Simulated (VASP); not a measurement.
A run of VASP 6.6.1:

File INCAR:

```
SYSTEM = Cs2Co
PREC = Accurate
ENCUT = 520
EDIFF = 1E-6
ISMEAR = 0
SIGMA = 0.1
LREAL = .False.
LASPH = .True.
NELM = 150
ALGO = Normal
ISIF = 2
LWAVE = .False.
LCHARG = .False.
ISPIN = 2
MAGMOM = 0 0 0 0 3 3
LORBIT = 11
LMAXMIX = 4
GGA = PE
NBANDS = 40
```

The input KPOINTS:

```
regular mesh
0
Gamma
  4 4 4
  0 0 0
```

POSCAR

```
Cs2Co
1.0
    0.0000000000      4.6696770041      4.6696770041
    4.6696770041      0.0000000000      4.6696770041
    4.6696770041      4.6696770041      0.0000000000
Cs Co
4 2
Direct
    0.6250000000      0.6250000000      0.6250000000
    0.1250000000      0.6250000000      0.6250000000
    0.6250000000      0.6250000000      0.1250000000
    0.6250000000      0.1250000000      0.6250000000
    0.0000000000      0.0000000000      0.0000000000
    0.2500000000      0.2500000000      0.2500000000
```

Potentials or basis: VASP PAW PBE potentials, release 64 (Cs_sv, Co).

Launch:

```bash
$ cat potpaw_PBE.64/Cs_sv/POTCAR potpaw_PBE.64/Co/POTCAR > POTCAR
$ mpirun -np 1 vasp_std > vasp.out
```

Hardware: 1 thread of AMD EPYC 9R14 (Zen 4), with other jobs on the host.

**Question.** How long does it take, and how much memory?

**Answer.** It took 3.2 min on 1 thread of AMD EPYC 9R14 (Zen 4) (shared host), peak memory 0.45 GiB. Counts: scf iterations 23, k points 8.
